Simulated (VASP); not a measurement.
# MnO (P1) in VASP: single point with PBE+U

Aim: the single point of MnO with PBE+U.

Everything below comes from runs of VASP 6.6.1. Logs are shortened: lines on timing, memory, paths and dates and some standing lists are left out, and cuts for length are marked.

## Step 1: The cell of the first run

The typed cell holds 2 atoms: a = 3.143 Å, b = 3.143 Å, c = 3.143 Å, α = 60.00°, β = 60.00°, γ = 60.00°.

## Step 2: Single point, PBE+U, collinear spin, ferromagnetic start

INCAR

```
SYSTEM = MnO
PREC = Accurate
ENCUT = 600
EDIFF = 1E-6
ISMEAR = -1
SIGMA = 0.1
LREAL = .FALSE.
LASPH = .TRUE.
NELM = 200
ALGO = Normal
ISIF = 2
LWAVE = .FALSE.
LCHARG = .FALSE.
ISPIN = 2
MAGMOM = -4.68 -0.18
LORBIT = 11
LMAXMIX = 4
LDAU = .TRUE.
LDAUTYPE = 2
LDAUL = 2 -1
LDAUU = 5 0
LDAUJ = 0 0
LDAUPRINT = 1
GGA = PE
NBANDS = 20
GGA_COMPAT = .FALSE.
```

KPOINTS

```
regular mesh
0
G
  4 4 4
  0 0 0
```

POSCAR

```
MnO
1.0
    0.0000000000      2.2225000000      2.2225000000
    2.2225000000      0.0000000000      2.2225000000
    2.2225000000      2.2225000000      0.0000000000
Mn O
1 1
Direct
    0.0067978400      0.0071776900      0.0062789300
    0.4933368100      0.5014724400      0.4987799600
```

Potentials or basis: VASP PAW PBE potentials, release 64 (Mn_pv, O).

The run is started by

```
> cat potpaw_PBE.64/Mn_pv/POTCAR potpaw_PBE.64/O/POTCAR > POTCAR
> mpirun -np 1 vasp_std > vasp.out
```

OUTCAR:

```text
SYSTEM = MnO
   PREC = Accurate
   ENCUT = 600
   EDIFF = 1E-6
   ISMEAR = -1
   LREAL = .FALSE.
   LASPH = .TRUE.
   NELM = 200
   ISIF = 2
   ISPIN = 2
   LORBIT = 11
   GGA = PE

 ion  position               nearest neighbor table
   1  0.007  0.007  0.006-   2 2.18   2 2.18   2 2.19   2 2.25   2 2.27   2 2.27
   2  0.493  0.501  0.499-   1 2.18   1 2.18   1 2.19   1 2.25   1 2.27   1 2.27

  LATTYP: Found a face centered cubic cell.
 ALAT       =     4.4450000000

  Lattice vectors:

 A1 = (   0.0000000000,   2.2225000000,   2.2225000000)
 A2 = (   2.2225000000,   0.0000000000,   2.2225000000)
 A3 = (   2.2225000000,   2.2225000000,   0.0000000000)

Analysis of symmetry for initial positions (statically):
=====================================================================
 Subroutine PRICEL returns:
 Original cell was already a primitive cell.

 Routine SETGRP: Setting up the symmetry group for a
 face centered cubic supercell.

 Subroutine GETGRP returns: Found  1 space group operations
 (whereof  1 operations were pure point group operations)
 out of a pool of 48 trial point group operations.

The static configuration has the point symmetry C_1 .

Analysis of symmetry for dynamics (positions and initial velocities):
=====================================================================
 Subroutine PRICEL returns:
 Original cell was already a primitive cell.

 Routine SETGRP: Setting up the symmetry group for a
 face centered cubic supercell.

 Subroutine GETGRP returns: Found  1 space group operations
 (whereof  1 operations were pure point group operations)
 out of a pool of 48 trial point group operations.

The dynamic configuration has the point symmetry C_1 .

Analysis of structural, dynamic, and magnetic symmetry:
=====================================================================
 Subroutine PRICEL returns:
 Original cell was already a primitive cell.

 Routine SETGRP: Setting up the symmetry group for a
[... 171 lines left out ...]
  o =  0.0176  v =  0.9936 -0.0359 -0.0037  0.1069  0.0005  0.0000  0.0000  0.0000  0.0000  0.0000      0.0000  0.0000  0.0000  0.0000  0.0000  0.0000  0.0000  0.0000  0.0000  0.0000
  o =  0.0177  v =  0.0333  0.9991  0.0027  0.0255 -0.0048  0.0000  0.0000  0.0000  0.0000  0.0000      0.0000  0.0000  0.0000  0.0000  0.0000  0.0000  0.0000  0.0000  0.0000  0.0000
  o =  0.0683  v =  0.0023 -0.0055  0.6108  0.0013 -0.7918  0.0000  0.0000  0.0000  0.0000  0.0000      0.0000  0.0000  0.0000  0.0000  0.0000  0.0000  0.0000  0.0000  0.0000  0.0000
  o =  0.0686  v = -0.0030 -0.0007 -0.7918  0.0032 -0.6108  0.0000  0.0000  0.0000  0.0000  0.0000      0.0000  0.0000  0.0000  0.0000  0.0000  0.0000  0.0000  0.0000  0.0000  0.0000
  o =  0.9437  v =  0.0000  0.0000  0.0000  0.0000  0.0000  0.5239  0.2018 -0.0000  0.8275  0.0008      0.0000  0.0000  0.0000  0.0000  0.0000  0.0000  0.0000  0.0000  0.0000  0.0000
  o =  0.9438  v =  0.0000  0.0000  0.0000  0.0000  0.0000  0.8344  0.0732 -0.0022 -0.5462 -0.0011      0.0000  0.0000  0.0000  0.0000  0.0000  0.0000  0.0000  0.0000  0.0000  0.0000
  o =  0.9438  v =  0.0000  0.0000  0.0000  0.0000  0.0000 -0.1708  0.9767  0.0017 -0.1301 -0.0028      0.0000  0.0000  0.0000  0.0000  0.0000  0.0000  0.0000  0.0000  0.0000  0.0000
  o =  0.9794  v =  0.0000  0.0000  0.0000  0.0000  0.0000  0.0017  0.0004  0.8005 -0.0018  0.5993      0.0000  0.0000  0.0000  0.0000  0.0000  0.0000  0.0000  0.0000  0.0000  0.0000
  o =  0.9794  v =  0.0000  0.0000  0.0000  0.0000  0.0000 -0.0013  0.0030 -0.5993 -0.0008  0.8005      0.0000  0.0000  0.0000  0.0000  0.0000  0.0000  0.0000  0.0000  0.0000  0.0000

 number of electron      19.0000002 magnetization      -5.0000096

 Free energy of the ion-electron system (eV)
  ---------------------------------------------------
  ext. energy  EPLUGINS =         0.00000000
  ---------------------------------------------------
  free energy    TOTEN  =       -15.22122266 eV

  energy without entropy =      -15.21780017  energy(sigma->0) =      -15.21951141

 E-fermi :   7.0671     XC(G=0): -11.7929

 val. band max:        6.7261240447   @ k =   0.5000   0.5000   0.5000
 cond. band min:       7.1453883856   @ k =   0.0000   0.0000   0.0000
 fundamental gap:      0.4192643409
 Fermi energy:         7.0670587988

 spin component 1

 k-point     1 :       0.0000    0.0000    0.0000
  band No.  band energies     occupation
      1     -37.8647      1.00000
      2     -37.8621      1.00000
      3     -37.8614      1.00000
      4     -12.0395      1.00000
      5       4.4318      1.00000
      6       4.4360      1.00000
[... 1097 lines left out ...]
     19      31.4624      0.00000
     20      31.8952      0.00000

 [... further k-points ...]

------------------------ aborting loop because EDIFF is reached ----------------------------------------

  FORCE on cell =-STRESS in cart. coord.  units (eV):
  Direction    XX          YY          ZZ          XY          YZ          ZX
  --------------------------------------------------------------------------------------
  -------------------------------------------------------------------------------------
  Total        1.1485524      1.1963605      1.1833036     -0.0103414     -0.0150549     -0.0094059
  in kB       83.8119784     87.3006203     86.3478374     -0.7546323     -1.0985828     -0.6863631
  external PRESSURE =      85.8201454 kB  Pullay stress =       0.0000000 kB

 VOLUME and BASIS-vectors are now :
 -----------------------------------------------------------------------------
  energy-cutoff  :      600.00
  volume of cell :       21.96
      direct lattice vectors                 reciprocal lattice vectors
     0.000000000  2.222500000  2.222500000    -0.224971879  0.224971879  0.224971879
     2.222500000  0.000000000  2.222500000     0.224971879 -0.224971879  0.224971879
     2.222500000  2.222500000  0.000000000     0.224971879  0.224971879 -0.224971879

 POSITION                                       TOTAL-FORCE (eV/Angst)
 -----------------------------------------------------------------------------------
      0.02991      0.02906      0.03106        -0.123377     -0.198865     -0.181155
      2.22306      2.20498      2.21096         0.123377      0.198865      0.181155
 -----------------------------------------------------------------------------------
    total drift:                                0.000178      0.000060      0.000130

  FREE ENERGIE OF THE ION-ELECTRON SYSTEM (eV)
  ---------------------------------------------------
  free  energy   TOTEN  =       -15.2212226568 eV

  energy  without entropy=      -15.2178001704  energy(sigma->0) =      -15.21951141

 total charge

# of ion       s       p       d       tot
------------------------------------------
    1        0.209   6.186   4.960  11.355
    2        1.550   3.466   0.000   5.017
--------------------------------------------------
tot          1.760   9.652   4.960  16.372

 magnetization (x)

# of ion       s       p       d       tot
------------------------------------------
    1       -0.033  -0.026  -4.591  -4.651
    2       -0.022  -0.115   0.000  -0.137
--------------------------------------------------
tot         -0.055  -0.142  -4.591  -4.788
```

OSZICAR:

```text
N       E                     dE             d eps       ncg     rms          rms(c)
DAV:   1     0.187509071260E+03    0.18751E+03   -0.11187E+04  2896   0.125E+03
DAV:   2    -0.619694170632E+01   -0.19371E+03   -0.17955E+03  2964   0.352E+02
DAV:   3    -0.156454665217E+02   -0.94485E+01   -0.93730E+01  3196   0.828E+01
DAV:   4    -0.157177812439E+02   -0.72315E-01   -0.72298E-01  3324   0.739E+00
DAV:   5    -0.157183856343E+02   -0.60439E-03   -0.60438E-03  3176   0.681E-01    0.144E+01
DAV:   6    -0.147174494582E+02    0.10009E+01   -0.81938E+00  3744   0.321E+01    0.143E+01
DAV:   7    -0.151746901647E+02   -0.45724E+00   -0.88567E-01  3164   0.109E+01    0.840E+00
DAV:   8    -0.151868316091E+02   -0.12141E-01   -0.12927E-01  3164   0.328E+00    0.525E+00
DAV:   9    -0.152210622960E+02   -0.34231E-01   -0.20249E-02  3088   0.161E+00    0.459E-01
DAV:  10    -0.152209121239E+02    0.15017E-03   -0.40844E-03  3240   0.712E-01    0.110E-01
DAV:  11    -0.152211501814E+02   -0.23806E-03   -0.29829E-04  3128   0.168E-01    0.538E-02
DAV:  12    -0.152212109542E+02   -0.60773E-04   -0.38518E-05  3120   0.669E-02    0.272E-02
DAV:  13    -0.152212229515E+02   -0.11997E-04   -0.58845E-06  3220   0.265E-02    0.599E-03
DAV:  14    -0.152212226568E+02    0.29477E-06   -0.15700E-06  2548   0.106E-02
   1 F= -.15221223E+02 E0= -.15219511E+02  d E =-.342249E-02  mag=    -5.0000
```

stdout:

```text
POSCAR found type information on POSCAR MnO
 POSCAR found :  2 types and       2 ions
 scaLAPACK will be used
 LDA part: xc-table for (Slater+PW92), standard interpolation
 POSCAR, INCAR and KPOINTS ok, starting setup
 FFT: planning ... GRIDC
 FFT: planning ... GRID_SOFT
 FFT: planning ... GRID
 WAVECAR not read
 entering main loop
```

Run time: 87 s. Hardware: 1 thread of Intel Xeon 8259CL, shared host; peak memory 0.19 GiB.

Results:

```
Free energy                                           : -15.2212 eV
Pressure                                              : 8.6 GPa
Largest force                                         : 0.296 eV/Å
Band gap on the k mesh                                : 0.42 eV (least direct gap 2.70 eV)
Net moment                                            : -5.00 μB per cell
Site moments                                          : Mn -4.65; O -0.14 μB
Valence electrons inside the program's atomic spheres : Mn 11.36; O 5.02
```

Forces in eV/Å, atoms in the order of the input:
```
Mn  -0.123 -0.199 -0.181
O    0.123  0.199  0.181
```

Levels at points of the mesh, in eV from the valence-band top:
Spin up:
| k point | band 5 | band 6 | band 7 | band 8 | band 9 | band 10 |
| --- | --- | --- | --- | --- | --- | --- |
| (0.00, 0.00, 0.00) | -2.29 | -2.29 | -2.28 | 1.78 | 3.83 | 3.84 |
| (0.50, 0.00, 0.00) | -6.23 | -3.41 | -3.40 | 4.88 | 5.21 | 5.27 |
| (0.00, 0.50, 0.00) | -6.23 | -3.41 | -3.40 | 4.88 | 5.19 | 5.27 |
| (0.00, 0.00, 0.50) | -6.23 | -3.41 | -3.40 | 4.88 | 5.19 | 5.27 |
| (0.50, 0.50, 0.50) | -6.23 | -3.42 | -3.42 | 4.88 | 5.28 | 5.28 |
| (0.50, 0.50, 0.00) | -5.41 | -3.28 | -3.28 | 1.84 | 5.10 | 5.12 |
| (0.00, 0.50, 0.50) | -5.41 | -3.28 | -3.28 | 1.85 | 5.10 | 5.12 |
| (0.50, 0.00, 0.50) | -5.41 | -3.28 | -3.28 | 1.84 | 5.10 | 5.12 |
Spin down:
```csv
k point,band 10,band 11,band 12,band 13,band 14,band 15
"(0.00, 0.00, 0.00)",-2.50,-2.48,-2.47,0.42,14.80,16.33
"(0.50, 0.00, 0.00)",-2.71,-0.04,-0.01,4.39,8.67,12.74
"(0.00, 0.50, 0.00)",-2.71,-0.05,-0.02,4.40,8.67,12.74
"(0.00, 0.00, 0.50)",-2.71,-0.04,-0.02,4.39,8.67,12.74
"(0.50, 0.50, 0.50)",-2.71,-0.01,0.00,4.38,8.67,12.72
"(0.50, 0.50, 0.00)",-3.43,-3.43,-3.31,5.79,8.90,10.39
"(0.00, 0.50, 0.50)",-3.43,-3.43,-3.30,5.80,8.89,10.38
"(0.50, 0.00, 0.50)",-3.43,-3.43,-3.31,5.79,8.90,10.39
```

Eigenvalues of the final occupation matrices:
```csv
site,spin,trace,eigenvalues
site 1 d,1,0.19,0.02 0.02 0.02 0.07 0.07
site 1 d,2,4.79,0.94 0.94 0.94 0.98 0.98
```

Caveat: the k points lie up to 0.61 Å⁻¹ apart; a cell with one magnetic atom can't hold antiferromagnetic order, which such compounds often take. A k mesh can miss the band edges.
